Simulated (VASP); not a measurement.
A run of VASP 6.6.1 is set up as follows.

File POSCAR:

```
InP
1.0
    0.0000000000      2.9305000000      2.9598050000
    2.9305000000      0.0000000000      2.9598050000
    2.9305000000      2.9305000000      0.0000000000
In P
1 1
Direct
    0.0000000000      0.0000000000      0.0000000000
    0.7585309700      0.7585309700      0.7414690300
```

File INCAR.step1:

```
SYSTEM = InP
ISMEAR = 0 ; SIGMA = 0.03
LWAVE = .True. ; LCHARG = .False.
ISIF = 2 ; PREC = Accurate
LASPH = .True. ; LREAL = .False.
ALGO = Normal ; EDIFF = 1E-5
NELM = 120 ; GGA_COMPAT = .False.
ENCUT = 580 ; EFERMI = MIDGAP
GGA = PE ; KPAR = 8
NBANDS = 19
```

Contents of INCAR.step2:

```
SYSTEM = InP
METAGGA = R2SCAN ; LHFCALC = .True.
AEXX = 0.1 ; ISMEAR = 0
SIGMA = 0.03 ; LWAVE = .False.
LCHARG = .False. ; ISIF = 2
PREC = Accurate ; LASPH = .True.
LREAL = .False. ; ALGO = Normal
EDIFF = 1E-6 ; NELM = 120
GGA_COMPAT = .False. ; ENCUT = 580
EFERMI = MIDGAP ; LMIXTAU = .True.
PRECFOCK = Accurate ; ISTART = 1
KPAR = 8 ; NBANDS = 19
HFRCUT = 0
```

KPOINTS

```
Automatic mesh
0
Gamma
  6 6 6
  0 0 0
```

Potentials or basis: VASP PAW PBE potentials, release 64 (In_d, P).

Run with:

```bash
$ cat potpaw_PBE.64/In_d/POTCAR potpaw_PBE.64/P/POTCAR > POTCAR
$ cp INCAR.step1 INCAR
$ mpirun -np 8 vasp_std > vasp.out
$ cp INCAR.step2 INCAR
$ mpirun -np 8 vasp_std > vasp.out
```

Predict the pressure.

0.3 GPa.

Predict the largest force.

0.414 eV/Å.

Forces in eV/Å, atoms in the order of the input:
```
In   0.000  0.000  0.414
P    0.000  0.000 -0.414
```

Caveat: the cell differs from its parent crystal (last atom moved by 0.05 Å along z, cell strained by +1.0% along z); the PAW data sets were made with another functional, which shifts forces and pressure a little; spin-orbit coupling is left out, which moves the levels of the heavy elements.

The r2SCANh single point behind this (2 atoms in its input) took 53 min on 8 MPI ranks of Intel Xeon Platinum 8488C (Sapphire Rapids). The host was shared with other jobs, which can slow a run.
